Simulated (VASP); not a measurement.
Write the native input for VASP 6.6.1 that does the following.

- Task: single point
- Functional: PBE
- Dispersion: D3(BJ)
- Potentials or basis: VASP PAW PBE potentials, release 64 (Al, N)
- Cutoff: 520 eV
- k mesh: 9 × 9 × 1
- Occupations: gaussian, width 0.05 eV
- Spin: no spin polarisation
- Dipole correction: yes
- Further INCAR settings: ALGO = Normal; EDIFF = 1e-06; NBANDS = 16; NELMDL = -8

The structure of AlN lies in POSCAR:

```
AlN
1.0
    3.1210849957      0.0000000000      0.0000000000
   -1.5605424979      2.7029388937      0.0000000000
    0.0000000000      0.0000000000     17.5000000000
Al N
2 2
Direct
    0.3333333333      0.6666666667      0.2571428571
    0.5000000000      1.3333333333      0.4971428571
    0.6666666667      0.3333333333      0.2571428571
    0.8333333333      1.0000000000      0.4971428571
```

This cell differs from its parent crystal: layers slid over each other.

One way to write it, as run:

INCAR

```
SYSTEM = AlN
PREC = Accurate ; ENCUT = 520
EDIFF = 1E-6 ; ISMEAR = 0
SIGMA = 0.05 ; LREAL = .False.
LASPH = .True. ; NELM = 120
ALGO = Normal ; ISIF = 2
LWAVE = .False. ; LCHARG = .False.
LDIPOL = .True. ; IDIPOL = 3
DIPOL = 0.5 0.5 0.377 ; GGA = PE
IVDW = 12 ; NBANDS = 16
GGA_COMPAT = .False. ; NELMDL = -8
```

KPOINTS

```
regular mesh
0
Gamma
  9 9 1
  0 0 0
```

Potentials or basis: VASP PAW PBE potentials, release 64 (Al, N).

Launch:

```bash
$ cat potpaw_PBE.64/Al/POTCAR potpaw_PBE.64/N/POTCAR > POTCAR
$ mpirun -np 1 vasp_std > vasp.out
```

It gave:

| Quantity | Value |
| --- | --- |
| Largest force | 0.112 eV/Å |
| Band gap on the k mesh | 2.50 eV (least direct gap 3.23 eV) |
| Dispersion energy per atom | -0.119 eV |

Caveat: the cell differs from its parent crystal (layers slid over each other).

Wall time 2.3 min on 1 thread of Intel(R) Xeon(R) Processor (Emerald Rapids) (shared host), peak memory 0.3 GiB.
